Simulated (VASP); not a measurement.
The system is ReB2.

```xyz
6
Lattice="2.9099 0.0000 0.0000 -1.4549 2.5200 0.0000 0.0000 0.0000 7.4968" Properties=species:S:1:pos:R:3 pbc="T T T"
Re    0.0000    1.6800    1.8742
Re    1.4549    0.8400    5.6226
B     0.0000    1.6800    4.1054
B     1.4549    0.8400    0.3570
B     0.0000    1.6800    7.1398
B     1.4549    0.8400    3.3914
```

| Property | Result |
| --- | --- |
| Program | VASP 6.6.1 |
| Task | relaxation of cell and atoms |
| Functional | LDA |
| Potentials or basis | VASP PAW LDA potentials, release 64 (Re, B) |
| Cutoff | 600 eV |
| k mesh | 15 × 15 × 6 |
| Occupations | gaussian, width 0.1 eV |
| Spin | no spin polarisation |

At the start: pressure -10.2 GPa; volume 9.16 Å³/atom.

Problem. How do energy, volume and symmetry change on relaxing?

Solution. Over 7 steps the energy falls by 8.6 meV/atom and the volume is 8.90 Å³/atom (-2.9 %); space group P6_3/mmc (No. 194, to 0.1 Å) before and after.

Step by step:
| step | energy change (eV) | largest force (eV/Å) | pressure (GPa) | volume (Å³) |
| --- | --- | --- | --- | --- |
| 1 | 0.0000 | 0.0298 | -10.24 | 54.97 |
| 2 | 0.1747 | 0.0022 | 24.84 | 50.44 |
| 3 | -0.0502 | 0.0244 | -0.30 | 53.48 |
| 4 | -0.0502 | 0.0243 | -0.09 | 53.45 |
| 5 | -0.0505 | 0.0437 | 0.10 | 53.33 |
| 6 | -0.0518 | 0.0124 | 0.00 | 53.38 |
| 7 | -0.0518 | 0.0012 | 0.00 | 53.38 |

Final structure:
```cif
data_structure
_symmetry_space_group_name_H-M 'P 1'
_symmetry_Int_Tables_number 1
_cell_length_a 2.8786
_cell_length_b 2.8786
_cell_length_c 7.4387
_cell_angle_alpha 90.000
_cell_angle_beta 90.000
_cell_angle_gamma 120.000
_cell_volume 53.38
loop_
_atom_site_label
_atom_site_type_symbol
_atom_site_fract_x
_atom_site_fract_y
_atom_site_fract_z
_atom_site_occupancy
Re1 Re 0.33333 0.66667 0.25000 1
Re2 Re 0.66667 0.33333 0.75000 1
B1 B 0.33333 0.66667 0.54769 1
B2 B 0.66667 0.33333 0.04769 1
B3 B 0.33333 0.66667 0.95231 1
B4 B 0.66667 0.33333 0.45231 1
```

Cost: the LDA cell relaxation behind this (6 atoms in its input) needed 4.1 min of wall time on one MPI rank of Intel Xeon 6975P-C (Granite Rapids). The command was `mpirun -np 1 vasp_std > vasp.out`. The host was shared with other jobs, which can slow a run.
